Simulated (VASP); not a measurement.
Set up this calculation in VASP 6.6.1, as the native input.

```
Task                   : electric field gradients
Functional             : PBE
Potentials or basis    : VASP PAW PBE potentials, release 64 (Bi_d, Se)
Cutoff                 : 520 eV
k mesh                 : 6 × 6 × 6
Occupations            : fermi-dirac, width 0.03 eV
Spin                   : no spin polarisation
Dipole correction      : no
Further INCAR settings : ALGO = Normal; EDIFF = 1e-08; NBANDS = 32
```

The structure of Bi2Se3 lies in POSCAR:

```
Bi2Se3
1.0
    2.1789124036      1.3121489696      9.5780047997
   -1.9640861900      1.2707189836      9.5365748138
    0.0715336865     -2.2965080533      9.5214103865
Bi Se
2 3
Direct
    0.4008000000      0.4008000000      0.4008000000
    0.5992000000      0.5992000000      0.5992000000
    0.0000000000      0.0000000000      0.0000000000
    0.2117000000      0.2117000000      0.2117000000
    0.7883000000      0.7883000000      0.7883000000
```

This cell differs from its parent crystal: equal xy, yz and zx shear strains of +2 %.

These files were run (other wordings do the same):

INCAR

```
  ALGO = Normal
  EDIFF = 1E-8
  ENCUT = 520
  GGA = PE
  ISIF = 2
  ISMEAR = -1
  LASPH = True
  LCHARG = False
  LEFG = True
  LREAL = False
  LWAVE = False
  NBANDS = 32
  NELM = 100
  PREC = Accurate
  SIGMA = 0.03
```

KPOINTS

```
k-points
0
Gamma
  6 6 6
```

Potentials or basis: VASP PAW PBE potentials, release 64 (Bi_d, Se).

Command:

```console
$ cat potpaw_PBE.64/Bi_d/POTCAR potpaw_PBE.64/Se/POTCAR > POTCAR
$ mpirun -np 1 vasp_std > vasp.out
```

It gave:

* Pressure: 2.6 GPa
* Largest force: 0.265 eV/Å
* Band gap on the k mesh: 0.21 eV
* Largest electric field gradient by atom: Bi +49.2; Se +74.2, -19.9 (each value once) V/Å²

Caveat: the cell differs from its parent crystal (equal xy, yz and zx shear strains of +2 %); without QUAD_EFG the Cq values of the log hold for a quadrupole moment of 1 mb, not for the nuclei; spin-orbit coupling is left out, which moves the levels of the heavy elements.

It took 90 min on 1 thread of Intel Xeon 8259CL, with other jobs on the host, peak memory 1.1 GiB.
